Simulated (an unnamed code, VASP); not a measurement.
## Two plane-wave programs on Sb2Pt

Contents of INCAR:

```
PREC     = Accurate       # precision mode
ENCUT    = 430            # plane-wave cutoff, eV
EDIFF    = 1E-8           # SCF threshold, eV
ISMEAR   = -1             # smearing method
SIGMA    = 0.05           # smearing width, eV
LREAL    = False          # projectors in reciprocal space
LASPH    = True           # aspherical terms in the spheres
NELM     = 120            # most SCF steps
ALGO     = Normal         # electronic algorithm
ISIF     = 2              # what is computed and relaxed
LWAVE    = False          # write WAVECAR
LCHARG   = False          # write CHGCAR
GGA      = PE             # functional
LEFG     = True         
NBANDS   = 108            # bands
GGA_COMPAT= False
```

File KPOINTS:

```
regular mesh
0
Gamma
  5 5 5
```

Contents of POSCAR:

```
Sb2Pt
1.0
    6.4200000000      0.0000000000      0.0000000000
    0.0000000000      6.4200000000      0.0000000000
    0.0000000000      0.0000000000      6.4200000000
Sb Pt
8 4
Direct
    0.3800000000      0.3800000000      0.3800000000
    0.1200000000      0.6200000000      0.8800000000
    0.8800000000      0.1200000000      0.6200000000
    0.6200000000      0.8800000000      0.1200000000
    0.6200000000      0.6200000000      0.6200000000
    0.8800000000      0.3800000000      0.1200000000
    0.1200000000      0.8800000000      0.3800000000
    0.3800000000      0.1200000000      0.8800000000
    0.0000000000      0.0000000000      0.0000000000
    0.5000000000      0.0000000000      0.5000000000
    0.5000000000      0.5000000000      0.0000000000
    0.0000000000      0.5000000000      0.5000000000
```

Input for the unnamed code:

```yaml
crystal:
  lattice:
    - [6.42, 0.0, 0.0]
    - [0.0, 6.42, 0.0]
    - [0.0, 0.0, 6.42]
  atoms:
    - { symbol: Sb, position: [0.38, 0.38, 0.38] }
    - { symbol: Sb, position: [0.12, 0.62, 0.88] }
    - { symbol: Sb, position: [0.88, 0.12, 0.62] }
    - { symbol: Sb, position: [0.62, 0.88, 0.12] }
    - { symbol: Sb, position: [0.62, 0.62, 0.62] }
    - { symbol: Sb, position: [0.88, 0.38, 0.12] }
    - { symbol: Sb, position: [0.12, 0.88, 0.38] }
    - { symbol: Sb, position: [0.38, 0.12, 0.88] }
    - { symbol: Pt, position: [0.0, 0.0, 0.0] }
    - { symbol: Pt, position: [0.5, 0.0, 0.5] }
    - { symbol: Pt, position: [0.5, 0.5, 0.0] }
    - { symbol: Pt, position: [0.0, 0.5, 0.5] }
kpoints:
  mp_grid: { grid: [5, 5, 5] }
scf:
  occupations: { method: fermi_dirac, width: 0.05 }
hamiltonian:
  xc: pbe
  pseudopotentials: { kind: paw }
output:
  forces: true
  stress: true
  populations: true
  efg: { quadrupole_moments_barn: { Sb: -0.543 }, contact_densities: true }
```

Alike in both runs: task electric field gradients; functional PBE; k mesh 5 × 5 × 5; occupations fermi-dirac, width 0.05 eV; no spin polarisation.

|  | VASP | unnamed code |
| --- | --- | --- |
| version | VASP 6.6.1 | unnamed code |
| potentials or method | VASP PAW PBE potentials, release 64 (Sb_d_GW, Pt_sv_GW) | plane-wave PAW, scalar-relativistic |
| plane-wave cutoff (eV) | 430 | 420 |
| valence electrons in the cell | 192 | 192 |

The unnamed code gave:

- rms of the force components (eV/Å): 0.560
- size of Vzz on the site where it differs most (V/Å²): 68.8

**Question.** Which values does VASP return?

**Answer.** rms of the force components (eV/Å): 0.561; size of Vzz on the site where it differs most (V/Å²): 40.2.

Atom by atom the forces differ by 0.000 eV/Å (rms over components).

Neither program's run includes spin-orbit coupling.

Cost of the runs:

|  | unnamed code | VASP |
| --- | --- | --- |
| wall time | 27 s | not given |
| run on | 1 thread | 1 core |
| processor | Arm Neoverse V2 | Intel Xeon Platinum 8375C (Ice Lake) |
| launch command | `dft run input.yaml --threads 1 --pin off --max-ram 3072MiB --backend cpu --events-out ev --progress --plain --runs-dir out` | `mpirun -np 1 vasp_std > vasp.out` |

Each time is that of a single run on a host shared with other jobs, which can slow it. A run may also have computed things that aren't shown. The unnamed code was a development build. These times show the scale of the cost.
